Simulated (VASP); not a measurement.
Here is a VASP 6.6.1 calculation.

Contents of POSCAR:

```
MgF2
1.0
    4.6682361545      0.0000000000      0.0000000000
    0.0000000000      4.6682361545      0.0000000000
    0.0000000000      0.0000000000      3.0765728771
Mg F
2 4
Direct
    0.0000000000      0.0000000000      0.0000000000
    0.5000000000      0.5000000000      0.5000000000
    0.3035913716      0.3035913716      0.0000000000
    0.1964086284      0.8035913716      0.5000000000
    0.8035913716      0.1964086284      0.5000000000
    0.6964086284      0.6964086284      0.0000000000
```

The input INCAR.step1:

```
PREC = Accurate
ENCUT = 920
ISMEAR = 0
SIGMA = 0.01
LREAL = False
LASPH = True
NELM = 120
NBANDS = 33
GGA = PE
ALGO = Normal
EDIFF = 1E-5
LWAVE = True
LCHARG = False
GGA_COMPAT = False
```

Contents of INCAR.step2:

```
PREC = Accurate
ENCUT = 920
EDIFF = 1E-6
ISMEAR = 0
SIGMA = 0.01
LREAL = False
LASPH = True
NELM = 120
ALGO = Normal
ISIF = 2
LWAVE = False
LCHARG = True
METAGGA = R2SCAN
LMIXTAU = True
LELF = True
LVHAR = True
NBANDS = 33
ISTART = 1
GGA_COMPAT = False
```

KPOINTS

```
regular mesh
0
Gamma
  6 6 8
```

Potentials or basis: VASP PAW PBE potentials, release 64 (Mg_sv, F).

Command:

```console
$ cat potpaw_PBE.64/Mg_sv/POTCAR potpaw_PBE.64/F/POTCAR > POTCAR
$ cp INCAR.step1 INCAR
$ mpirun -np 1 vasp_std > vasp.out
$ cp INCAR.step2 INCAR
$ mpirun -np 1 vasp_std > vasp.out
```

(1) Predict the largest force.

(2) What does it give for the pressure?

(3) What does it give for the band gap on the k mesh?

Results:

(1) 0.008 eV/Å.

(2) -2.8 GPa.

(3) 7.87 eV.

Caveat: the cell differs from its parent crystal (strain +1.0%); the structure was generated, so it needn't be the stable form of MgF2; the PAW data sets were made with another functional, which shifts forces and pressure a little.

Timing: the r2SCAN single point behind this (6 atoms in its input) took 10 min of wall time on one MPI rank of Intel Xeon Platinum 8259CL (Skylake/Cascade Lake). The host was shared with other jobs.
